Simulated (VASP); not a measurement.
# W4S in VASP: relaxation of the atoms with PBE

Aim: the relaxation of the atoms of W4S with PBE.

Everything below comes from runs of VASP 6.6.1. Logs are shortened: lines on timing, memory, paths and dates and some standing lists are left out, and cuts for length are marked.

## Step 1: The cell of the first run

The cell holds a slab with vacuum, 5 atoms: a = 3.184 Å, b = 3.184 Å, c = 20.143 Å, α = 90.00°, β = 90.00°, γ = 90.00°.

## Step 2: Relaxation of the atoms, PBE

The input, INCAR:

```
SYSTEM = W4S
PREC = Accurate ; ENCUT = 520
EDIFF = 1E-6 ; ISMEAR = 0
SIGMA = 0.1 ; LREAL = .FALSE.
LASPH = .TRUE. ; NELM = 80
ALGO = Fast ; ISIF = 2
LWAVE = .FALSE. ; LCHARG = .FALSE.
LDIPOL = .TRUE. ; IDIPOL = 3
DIPOL = 0.5 0.5 0.355 ; GGA = PE
IBRION = 2 ; NSW = 36
EDIFFG = -0.025
```

The input, KPOINTS:

```
regular mesh
0
G
  8 8 1
  0 0 0
```

The input, POSCAR:

```
W4S
1.0
    3.1836991688      0.0000000000      0.0000000000
    0.0000000000      3.1836991688      0.0000000000
    0.0000000000      0.0000000000     20.1425775749
W S
4 1
Selective dynamics
Direct
    0.5000000000      0.5000000000      0.1985843165  F F F
    0.0000000000      0.0000000000      0.2776134069  F F F
    0.5000000000      0.5000000000      0.3599451800  F F F
    0.0000000000      0.0000000000      0.4290700901  F F F
    0.0000000000      0.5000000000      0.5114954289  F F T
```

Potentials or basis: VASP PAW PBE potentials, release 64 (W_sv, S).

The run is started by

```
$ cat potpaw_PBE.64/W_sv/POTCAR potpaw_PBE.64/S/POTCAR > POTCAR
$ mpirun -np 1 vasp_std > vasp.out
```

OUTCAR:

```text
SYSTEM = W4S
   PREC = Accurate
   ENCUT = 520
   EDIFF = 1E-6
   ISMEAR = 0
   LREAL = .FALSE.
   LASPH = .TRUE.
   NELM = 80
   ISIF = 2
   GGA = PE
   IBRION = 2
   NSW = 36
   EDIFFG = -0.025

 ion  position               nearest neighbor table
   1  0.500  0.500  0.199-   2 2.76   2 2.76   2 2.76   2 2.76   3 3.25
   2  0.000  0.000  0.278-   1 2.76   1 2.76   1 2.76   1 2.76   3 2.80   3 2.80   3 2.80   3 2.80
                             4 3.05
   3  0.500  0.500  0.360-   4 2.65   4 2.65   4 2.65   4 2.65   2 2.80   2 2.80   2 2.80   2 2.80
                             1 3.25
   4  0.000  0.000  0.429-   5 2.30   5 2.30   3 2.65   3 2.65   3 2.65   3 2.65   2 3.05
   5  0.000  0.500  0.511-   4 2.30   4 2.30

  LATTYP: Found a simple tetragonal cell.
 ALAT       =     3.1836991688
 C/A-ratio  =     6.3267841925

  Lattice vectors:

 A1 = (   3.1836991688,   0.0000000000,   0.0000000000)
 A2 = (   0.0000000000,   3.1836991688,   0.0000000000)
 A3 = (   0.0000000000,   0.0000000000,  20.1425775749)

Analysis of symmetry for initial positions (statically):
=====================================================================
 Subroutine PRICEL returns:
 Original cell was already a primitive cell.

 Routine SETGRP: Setting up the symmetry group for a
 simple tetragonal supercell.

 Subroutine GETGRP returns: Found  4 space group operations
 (whereof  4 operations were pure point group operations)
 out of a pool of 16 trial point group operations.

The static configuration has the point symmetry C_2v.

Analysis of symmetry for dynamics (positions and initial velocities):
=====================================================================
 Subroutine PRICEL returns:
 Original cell was already a primitive cell.

 Routine SETGRP: Setting up the symmetry group for a
 simple tetragonal supercell.

 Subroutine GETGRP returns: Found  4 space group operations
 (whereof  4 operations were pure point group operations)
 out of a pool of 16 trial point group operations.

The dynamic configuration has the point symmetry C_2v.

Analysis of constrained symmetry for selective dynamics:
=====================================================================
 Subroutine PRICEL returns:
 Original cell was already a primitive cell.

[... 125 lines left out ...]
   EMIN   =  10.00;   EMAX   =-10.00  energy-range for DOS
   EFERMI =   0.00;   METHOD = LEGACY
   ISMEAR =     0;   SIGMA  =   0.10  broadening in eV -4-tet -1-fermi 0-gaus
   EFERMI_NEDOS =   21; number of points for ismear=-14 and -15
   IALGO  =     68    algorithm
   IMIX   =      4    mixing-type and parameters
     AMIX     =   0.40;   BMIX     =  1.00
     AMIX_MAG =   1.60;   BMIX_MAG =  1.00
  volume/ion in A,a.u.               =      40.83       275.55
  Fermi-wavevector in a.u.,A,eV,Ry     =   1.100388  2.079431 16.474654  1.210853
  Thomas-Fermi vector in A             =   2.236798
   LORBIT       =      0    0 simple, 1 ext, 2 COOP (PROOUT), +10 PAW based schemes
   GGA     = PE    functional components
   LHFCALC =     F    Hartree Fock is set to
   AEXX    =    0.0000 exact exchange contribution
   IVDW    =     0    specifies the selected vdW correction
   LEPSILON=     F    determine dielectric tensor
   LRPA    =     F    only Hartree local field effects (RPA)
 conjugate gradient relaxation of ions
 non-spin polarized calculation
 RMM-DIIS sequential band-by-band and
 Gauss-broadening in eV      SIGMA  =   0.10
  energy-cutoff  :      520.00
  volume of cell :      204.16
 maximum number of plane-waves:      5576
   NGX = 11   NGY = 11   NGZ = 75

 dipolmoment           0.000000      0.000000     -0.045847 electrons x Angstroem

--------------------------------------- Ionic step        1  -------------------------------------------

 number of electron      61.9999993 magnetization

 Free energy of the ion-electron system (eV)
  ---------------------------------------------------
  ext. energy  EPLUGINS =         0.00000000
  ---------------------------------------------------
  free energy    TOTEN  =       -52.57287463 eV

  energy without entropy =      -52.55411629  energy(sigma->0) =      -52.56349546

------------------------ aborting loop because EDIFF is reached ----------------------------------------

  FORCE on cell =-STRESS in cart. coord.  units (eV):
  Direction    XX          YY          ZZ          XY          YZ          ZX
  --------------------------------------------------------------------------------------
  -------------------------------------------------------------------------------------
  Total       -1.1676018     -2.7357053      3.0110748      0.0000000      0.0000000      0.0000000
  in kB       -9.1627586    -21.4684551     23.6294188      0.0000000      0.0000000      0.0000000
  external PRESSURE =      -2.3339317 kB  Pullay stress =       0.0000000 kB
[... 65 lines left out ...]
--------------------------------------- Ionic step        3  -------------------------------------------

 number of electron      61.9999993 magnetization

 dipolmoment           0.000000      0.000000      0.081027 electrons x Angstroem

 Free energy of the ion-electron system (eV)
  ---------------------------------------------------
  ext. energy  EPLUGINS =         0.00000000
  ---------------------------------------------------
  free energy    TOTEN  =       -52.68172567 eV

  energy without entropy =      -52.66491030  energy(sigma->0) =      -52.67331798

 E-fermi :   1.0676     XC(G=0):  -6.1657

 val. band max:        1.0123844916   @ k =   0.3750   0.0000   0.0000
 cond. band min:       1.1355488204   @ k =  -0.1250   0.2500   0.0000
 fundamental gap:      0.1231643288
 Fermi energy:         1.0675603728

 k-point     1 :       0.0000    0.0000    0.0000
  band No.  band energies     occupation
      1     -72.8424      2.00000
      2     -72.7906      2.00000
      3     -72.7137      2.00000
      4     -72.6020      2.00000
      5     -37.2874      2.00000
      6     -37.2789      2.00000
[... 949 lines left out ...]
     36       3.6533      0.00000
     37       4.4431      0.00000

 [... further k-points ...]

------------------------ aborting loop because EDIFF is reached ----------------------------------------

 vacuum level on the upper side and lower side of the slab       (xc-potential included)         0.436        -0.998

  FORCE on cell =-STRESS in cart. coord.  units (eV):
  Direction    XX          YY          ZZ          XY          YZ          ZX
  --------------------------------------------------------------------------------------
  -------------------------------------------------------------------------------------
  Total       -1.8440392     -5.2803391     -0.2174780      0.0000000      0.0000000      0.0000000
  in kB      -14.4711030    -41.4374771     -1.7066594      0.0000000      0.0000000      0.0000000
  external PRESSURE =     -19.2050798 kB  Pullay stress =       0.0000000 kB
[... 20 lines left out ...]
  FREE ENERGIE OF THE ION-ELECTRON SYSTEM (eV)
  ---------------------------------------------------
  free  energy   TOTEN  =       -52.6817256659 eV

  energy  without entropy=      -52.6649102968  energy(sigma->0) =      -52.67331798

 reached required accuracy - stopping structural energy minimisation

 vacuum level on the upper side and lower side of the slab         6.507         5.029
```

OSZICAR:

```text
N       E                     dE             d eps       ncg     rms          rms(c)
DAV:   1     0.736582824061E+03    0.73658E+03   -0.38031E+04  2242   0.160E+03
DAV:   2    -0.203084593814E+02   -0.75689E+03   -0.74394E+03  2198   0.483E+02
[... 53 lines left out ...]
RMM:   5    -0.526817527552E+02    0.31936E-03   -0.15088E-03  2233   0.128E-01    0.119E-01
RMM:   6    -0.526817995305E+02   -0.46775E-04   -0.98702E-04  2263   0.109E-01    0.699E-02
RMM:   7    -0.526817267098E+02    0.72821E-04   -0.18757E-04  2003   0.536E-02    0.200E-02
RMM:   8    -0.526817223965E+02    0.43133E-05   -0.83447E-05  1967   0.315E-02    0.102E-02
RMM:   9    -0.526817257222E+02   -0.33257E-05   -0.30343E-05  1889   0.178E-02    0.349E-03
RMM:  10    -0.526817256659E+02    0.56347E-07   -0.48279E-06  1437   0.799E-03
   3 F= -.52681726E+02 E0= -.52673318E+02  d E =-.108851E+00
```

Wall time 18 min (1 thread of Oxide Virtual Turin-like, shared host); peak memory 0.35 GiB.

What came out:

```
Free energy               : -52.6817 eV
Energy gained by relaxing : 21.8 meV/atom
Ionic steps               : 3
Band gap on the k mesh    : zero (bands 31 and 32 overlap by 1.32 eV)
```

The path:
```tsv
step	energy change (eV)	largest force on free atoms (eV/Å)	pressure (GPa)
1	0.0000	1.7882	-0.23
2	-0.0981	0.5264	-1.41
3	-0.1089	0.0022	-1.92
```

Final structure:
```xyz
5
Lattice="3.1837 0.0000 0.0000 0.0000 3.1837 0.0000 0.0000 0.0000 20.1426" Properties=species:S:1:pos:R:3 pbc="T T T"
W     1.5918    1.5918    4.0000
W     0.0000    0.0000    5.5918
W     1.5918    1.5918    7.2502
W     0.0000    0.0000    8.6426
S     0.0000    1.5918   10.4309
```

Caveat: spin-orbit coupling is left out, which moves the levels of the heavy elements.
